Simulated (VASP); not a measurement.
# KCl (P-1) in VASP: further runs

The runs below take KCl through single point, with PBE.

All numbers are computed with VASP 6.6.1; they aren't measurements. Logs are shortened: lines on timing, memory, paths and dates and some standing lists are left out, and cuts for length are marked.

## 1. The cell of the first run

The typed cell holds 4 atoms: a = 4.438 Å, b = 4.438 Å, c = 7.550 Å, α = 78.46°, β = 78.46°, γ = 63.47°.

## 2. Single point, PBE (atoms displaced along a vibrational mode, the cell strained)

Input file INCAR:

```
  PREC = Accurate
  ENCUT = 520
  EDIFF = 1E-7
  ISMEAR = 0
  SIGMA = 0.05
  LREAL = F
  LASPH = T
  NELM = 60
  ALGO = Normal
  ISIF = 2
  LWAVE = F
  LCHARG = F
  GGA = PE
  NBANDS = 24
```

Input file KPOINTS:

```
regular mesh
0
Gamma
  6 6 6
```

Input file POSCAR:

```
KCl
1.0
    0.0000000000     -3.3014263759     -2.9664990624
   -3.3014263759      0.0000000000     -2.9664990624
    3.3014263759      3.3014263759     -5.9329981249
K Cl
2 2
Direct
   -0.0313512625      0.0404157595      0.0000000000
    0.5313512625      0.4595842405      0.5000000000
    0.7500000000      0.7500000000      0.7500000000
    0.2500000000      0.2500000000      0.2500000000
```

Potentials or basis: VASP PAW PBE potentials, release 64 (K_sv, Cl).

Started as:

```sh
> cat potpaw_PBE.64/K_sv/POTCAR potpaw_PBE.64/Cl/POTCAR > POTCAR
> mpirun -np 1 vasp_std > vasp.out
```

OUTCAR:

```text
PREC = Accurate
   ENCUT = 520
   EDIFF = 1E-7
   ISMEAR = 0
   LREAL = F
   LASPH = T
   NELM = 60
   ISIF = 2
   GGA = PE

 ion  position               nearest neighbor table
   1  0.969  0.040  0.000-   4 2.94   3 3.00   3 3.17   4 3.20
   2  0.531  0.460  0.500-   4 2.94   3 3.00   3 3.17   4 3.20
   3  0.750  0.750  0.750-   1 3.00   2 3.00   2 3.17   1 3.17
   4  0.250  0.250  0.250-   1 2.94   2 2.94   1 3.20   2 3.20

  LATTYP: Found a base centered monoclinic cell.
 ALAT       =     7.5497880089
 B/A-ratio  =     0.6184176232
 C/A-ratio  =     1.0000000000
 COS(beta)  =    -0.2351192867

  Lattice vectors:

 A1 = (   0.0000000000,   3.3014263759,   2.9664990624)
 A2 = (   3.3014263759,   0.0000000000,   2.9664990624)
 A3 = (   3.3014263759,   3.3014263759,  -5.9329981249)

Analysis of symmetry for initial positions (statically):
=====================================================================
 Subroutine PRICEL returns:
 Original cell was already a primitive cell.

 Routine SETGRP: Setting up the symmetry group for a
 base centered monoclinic supercell.

 Subroutine GETGRP returns: Found  2 space group operations
 (whereof  1 operations were pure point group operations)
 out of a pool of  4 trial point group operations.

The static configuration has the point symmetry C_1 .
 The point group associated with its full space group is S_2 .

Analysis of symmetry for dynamics (positions and initial velocities):
=====================================================================
 Subroutine PRICEL returns:
 Original cell was already a primitive cell.

 Routine SETGRP: Setting up the symmetry group for a
 base centered monoclinic supercell.

 Subroutine GETGRP returns: Found  2 space group operations
 (whereof  1 operations were pure point group operations)
 out of a pool of  4 trial point group operations.

The dynamic configuration has the point symmetry C_1 .
 The point group associated with its full space group is S_2 .

 Subroutine INISYM returns: Found  2 space group operations
 (whereof  1 operations are pure point group operations),
 and found     1 'primitive' translations

----------------------------------------------------------------------------------------

                                     Primitive cell

  volume of cell :     129.3324

  direct lattice vectors                    reciprocal lattice vectors
     0.000000000 -3.301426376 -2.966499062     0.075724845 -0.227174534 -0.084274424
    -3.301426376  0.000000000 -2.966499062    -0.227174534  0.075724845 -0.084274424
     3.301426376  3.301426376 -5.932998125     0.075724845  0.075724845 -0.084274424

  length of vectors
     4.438415573  4.438415573  7.549788009     0.253859606  0.253859606  0.136274293

  position of ions in fractional coordinates (direct lattice)
     0.968648737  0.040415760  0.000000000
     0.531351263  0.459584241  0.500000000
     0.750000000  0.750000000  0.750000000
     0.250000000  0.250000000  0.250000000

  ion indices of the primitive-cell ions
   primitive index   ion index
                 1           1
                 2           2
                 3           3
                 4           4

----------------------------------------------------------------------------------------

 KPOINTS: regular mesh

Automatic generation of k-mesh.
 Grid dimensions read from file:
 generate k-points for:    6    6    6

 Generating k-lattice:

  Cartesian coordinates                     Fractional coordinates (reciprocal lattice)
     0.012620807 -0.037862422 -0.014045737     0.166666667  0.000000000  0.000000000
    -0.037862422  0.012620807 -0.014045737     0.000000000  0.166666667  0.000000000
     0.012620807  0.012620807 -0.014045737     0.000000000  0.000000000  0.166666667

  Length of vectors
     0.042309934  0.042309934  0.022712382

  Shift w.r.t. Gamma in fractional coordinates (k-lattice)
     0.000000000  0.000000000  0.000000000

 Subroutine IBZKPT returns following result:
 ===========================================

 Found    112 irreducible k-points:

 Following reciprocal coordinates:
            Coordinates               Weight
  0.000000  0.000000  0.000000      1.000000
  0.166667 -0.000000  0.000000      2.000000
  0.000000 -0.166667 -0.000000      2.000000
  0.333333  0.000000  0.000000      2.000000
  0.000000 -0.333333 -0.000000      2.000000
  0.500000  0.000000  0.000000      1.000000
[... 16 lines left out ...]
  0.000000 -0.166667 -0.166667      2.000000
  0.333333  0.000000  0.166667      2.000000
 [... further k-points ...]
   k-points           NKPTS =    112   k-points in BZ     NKDIM =    112   number of bands    NBANDS=     24
   number of dos      NEDOS =    301   number of ions     NIONS =      4
   total plane-waves  NPLWV =  72576
   dimension x,y,z NGX =    36 NGY =   36 NGZ =   56
   dimension x,y,z NGXF=    72 NGYF=   72 NGZF=  112
   ions per type =               2   2
   NGX,Y,Z   is equivalent  to a cutoff of  13.48, 13.48, 12.33 a.u.
   NGXF,Y,Z  is equivalent  to a cutoff of  26.97, 26.97, 24.66 a.u.
 SYSTEM =  unknown system
   PREC   = accura    normal or accurate (medium, high low for compatibility)
   ISTART =      0    job   : 0-new  1-cont  2-samecut
   ICHARG =      2    charge: 1-file 2-atom 10-const
   ISPIN  =      1    spin polarized calculation?
   LNONCOLLINEAR =      F non collinear calculations
   LSORBIT =      F    spin-orbit coupling
   LASPH  =      T    aspherical Exc in radial PAW
   ENCUT  =  520.0 eV  38.22 Ry    6.18 a.u.   8.25  8.25 14.04*2*pi/ulx,y,z
   NELM   =     60;   NELMIN=  2; NELMDL= -5     # of ELM steps
   EDIFF  = 0.1E-06   stopping-criterion for ELM
   LREAL  =      F    real-space projection
   EDIFFG = 0.1E-05   stopping-criterion for IOM
   NSW    =      0    number of steps for IOM
   IBRION =     -1    ionic relax: 0-MD 1-quasi-New 2-CG
   NFREE  =      0    steps in history (QN), initial steepest desc. (CG)
   ISIF   =      2    stress and relaxation
   ISYM   =      2    0-nonsym 1-usesym 2-fastsym
   POTIM  = 0.5000    time-step for ionic-motion
   TEBEG  =    0.0;   TEEND  =   0.0 temperature during run
   PSTRESS=    0.0 pullay stress
   NELECT =      32.0000    total number of electrons
   NUPDOWN=      -1.0000    fix difference up-down
   EMIN   =  10.00;   EMAX   =-10.00  energy-range for DOS
   EFERMI =   0.00;   METHOD = LEGACY
   ISMEAR =     0;   SIGMA  =   0.05  broadening in eV -4-tet -1-fermi 0-gaus
   EFERMI_NEDOS =   21; number of points for ismear=-14 and -15
   IALGO  =     38    algorithm
   IMIX   =      4    mixing-type and parameters
     AMIX     =   0.40;   BMIX     =  1.00
     AMIX_MAG =   1.60;   BMIX_MAG =  1.00
  volume/ion in A,a.u.               =      32.33       218.19
  Fermi-wavevector in a.u.,A,eV,Ry     =   1.027754  1.942173 14.371528  1.056277
  Thomas-Fermi vector in A             =   2.161715
   LORBIT       =      0    0 simple, 1 ext, 2 COOP (PROOUT), +10 PAW based schemes
   GGA     = PE    functional components
   LHFCALC =     F    Hartree Fock is set to
   AEXX    =    0.0000 exact exchange contribution
   IVDW    =     0    specifies the selected vdW correction
   LEPSILON=     F    determine dielectric tensor
   LRPA    =     F    only Hartree local field effects (RPA)
 non-spin polarized calculation
 Gauss-broadening in eV      SIGMA  =   0.05
  energy-cutoff  :      520.00
  volume of cell :      129.33
 maximum number of plane-waves:      3509
 NGX is ok and might be reduce to    36

 number of electron      31.9999996 magnetization

 Free energy of the ion-electron system (eV)
  ---------------------------------------------------
  ext. energy  EPLUGINS =         0.00000000
  ---------------------------------------------------
  free energy    TOTEN  =       -13.48747937 eV

  energy without entropy =      -13.48747937  energy(sigma->0) =      -13.48747937

 E-fermi :  -1.6426     XC(G=0):  -7.3695

 val. band max:       -1.9446252839   @ k =   0.0000   0.0000   0.0000
 cond. band min:       3.0425470886   @ k =   0.0000   0.0000   0.0000
 fundamental gap:      4.9871723725
 Fermi energy:        -1.6425791413

 k-point     1 :       0.0000    0.0000    0.0000
  band No.  band energies     occupation
      1     -29.2411      2.00000
      2     -29.2312      2.00000
      3     -14.3071      2.00000
      4     -14.0836      2.00000
      5     -12.7283      2.00000
      6     -12.7143      2.00000
[... 16 lines left out ...]
     23       7.0444      0.00000
     24       7.5533      0.00000

 k-point     2 :       0.1667   -0.0000    0.0000
  band No.  band energies     occupation
      1     -29.2392      2.00000
      2     -29.2305      2.00000
      3     -14.2707      2.00000
      4     -14.1122      2.00000
      5     -12.7556      2.00000
      6     -12.7241      2.00000
[... 16 lines left out ...]
     23       7.3509      0.00000
     24       7.7316      0.00000

 k-point     3 :       0.0000   -0.1667   -0.0000
  band No.  band energies     occupation
      1     -29.2393      2.00000
      2     -29.2305      2.00000
      3     -14.2699      2.00000
      4     -14.1128      2.00000
      5     -12.7547      2.00000
      6     -12.7247      2.00000
[... 16 lines left out ...]
     23       7.3521      0.00000
     24       7.7501      0.00000
[... 514 lines left out ...]
 k-point    23 :       0.0000   -0.1667   -0.1667
  band No.  band energies     occupation
      1     -29.2388      2.00000
      2     -29.2309      2.00000
      3     -14.2446      2.00000
      4     -14.1442      2.00000
      5     -12.7510      2.00000
      6     -12.7265      2.00000
[... 16 lines left out ...]
     23       7.3342      0.00000
     24       7.9262      0.00000

 k-point    24 :       0.3333    0.0000    0.1667
  band No.  band energies     occupation
      1     -29.2350      2.00000
      2     -29.2295      2.00000
      3     -14.2164      2.00000
      4     -14.1414      2.00000
      5     -12.8061      2.00000
      6     -12.7358      2.00000
[... 16 lines left out ...]
     23       7.8104      0.00000
     24       7.9791      0.00000

 [... further k-points ...]

------------------------ aborting loop because EDIFF is reached ----------------------------------------

  FORCE on cell =-STRESS in cart. coord.  units (eV):
  Direction    XX          YY          ZZ          XY          YZ          ZX
  --------------------------------------------------------------------------------------
  -------------------------------------------------------------------------------------
  Total       -0.3984888     -0.4757431      2.8548858      0.0359580      0.0040669     -0.0381584
  in kB       -4.9365016     -5.8935322     35.3664841      0.4454498      0.0503816     -0.4727078
  external PRESSURE =       8.1788168 kB  Pullay stress =       0.0000000 kB

 VOLUME and BASIS-vectors are now :
 -----------------------------------------------------------------------------
  energy-cutoff  :      520.00
  volume of cell :      129.33
      direct lattice vectors                 reciprocal lattice vectors
     0.000000000 -3.301426376 -2.966499062     0.075724845 -0.227174534 -0.084274424
    -3.301426376  0.000000000 -2.966499062    -0.227174534  0.075724845 -0.084274424
     3.301426376  3.301426376 -5.932998125     0.075724845  0.075724845 -0.084274424

 POSITION                                       TOTAL-FORCE (eV/Angst)
 -----------------------------------------------------------------------------------
     -0.13343     -3.19792     -2.99339         0.083467     -0.067383      0.087873
      0.13343     -0.10350     -5.90611        -0.083467      0.067383     -0.087873
      0.00000      0.00000     -8.89950        -0.000000      0.000000      0.000000
      0.00000      0.00000     -2.96650        -0.000000     -0.000000      0.000000
 -----------------------------------------------------------------------------------
    total drift:                                0.000000     -0.000000     -0.000000

  FREE ENERGIE OF THE ION-ELECTRON SYSTEM (eV)
  ---------------------------------------------------
  free  energy   TOTEN  =       -13.4874793746 eV

  energy  without entropy=      -13.4874793746  energy(sigma->0) =      -13.48747937
```

Run time: 3.5 min. Hardware: 1 thread of Intel Xeon Platinum 8488C (Sapphire Rapids), shared host; peak memory 0.44 GiB.

What came out:

- Free energy: -13.4875 eV
- Pressure: 0.8 GPa
- Largest force: 0.139 eV/Å
- Band gap on the k mesh: 4.99 eV

Forces in eV/Å, atoms in the order of the input:
```
K    0.083 -0.067  0.088
K   -0.083  0.067 -0.088
Cl   0.000  0.000  0.000
Cl   0.000  0.000  0.000
```

Caveat: the cell differs from its parent crystal (atoms displaced along a vibrational mode, the cell strained). A k mesh can miss the band edges.

## 3. Single point, PBE (atoms displaced along a vibrational mode, the cell strained)

Input file INCAR:

```
SYSTEM = KCl
ALGO = Normal ; EDIFF = 1E-6
ENCUT = 520 ; GGA = PE
ISIF = 2 ; ISMEAR = 0
LASPH = .TRUE. ; LCHARG = .FALSE.
LREAL = .FALSE. ; LWAVE = .FALSE.
NBANDS = 24 ; NELM = 100
PREC = Accurate ; SIGMA = 0.05
```

Input file KPOINTS:

```
k-points
0
G
  6 6 6
  0 0 0
```

Input file POSCAR:

```
KCl
1.0
    0.0000000000     -3.0781415003     -3.4130688138
   -3.0781415003      0.0000000000     -3.4130688138
    3.0781415003      3.0781415003     -6.8261376275
K Cl
2 2
Direct
   -0.0313512625      0.0404157595      0.0000000000
    0.5313512625      0.4595842405      0.5000000000
    0.7500000000      0.7500000000      0.7500000000
    0.2500000000      0.2500000000      0.2500000000
```

Potentials or basis: VASP PAW PBE potentials, release 64 (K_sv, Cl).

Started as:

```sh
> cat potpaw_PBE.64/K_sv/POTCAR potpaw_PBE.64/Cl/POTCAR > POTCAR
> mpirun -np 1 vasp_std > vasp.out
```

Run time: 2.6 min. Hardware: 1 thread of Intel Xeon 6975P-C (Granite Rapids), shared host; peak memory 0.44 GiB.

It converged, with:

```yaml
Free_energy: -13.4923 eV
Pressure: 0.8 GPa
Largest_force: 0.319 eV/Å
Band_gap_on_the_k_mesh: 5.01 eV
```

Forces on the atoms (eV/Å):
```
K    0.257 -0.188  0.006
K   -0.257  0.188 -0.006
Cl   0.000  0.000  0.000
Cl   0.000  0.000  0.000
```

Stress tensor (GPa, compression positive):
```
 1.91  0.11 -0.03
 0.11  1.72  0.00
-0.03  0.00 -1.22
```

Levels at points of the mesh, in eV from the valence-band top:
```csv
k point,band 13,band 14,band 15,band 16,band 17,band 18,band 19,band 20
"(0.00, 0.00, 0.00)",-0.32,-0.05,-0.01,0.00,5.01,7.41,7.96,8.39
"(0.50, 0.00, 0.00)",-0.40,-0.38,-0.32,-0.27,7.29,7.34,7.94,8.11
"(0.00, 0.50, 0.00)",-0.39,-0.39,-0.32,-0.27,7.30,7.33,7.94,8.11
"(0.50, 0.50, 0.00)",-0.33,-0.32,-0.16,-0.15,6.66,7.41,8.12,8.38
"(0.00, 0.00, 0.50)",-0.20,-0.20,-0.16,-0.14,6.21,6.22,8.08,8.10
"(0.50, 0.00, 0.50)",-0.34,-0.33,-0.27,-0.25,6.53,7.43,8.18,8.40
"(0.00, 0.50, 0.50)",-0.34,-0.33,-0.27,-0.24,6.53,7.44,8.20,8.40
"(0.50, 0.50, 0.50)",-0.43,-0.41,-0.26,-0.23,7.47,7.47,8.10,8.11
```

Caveat: the cell differs from its parent crystal (atoms displaced along a vibrational mode, the cell strained).
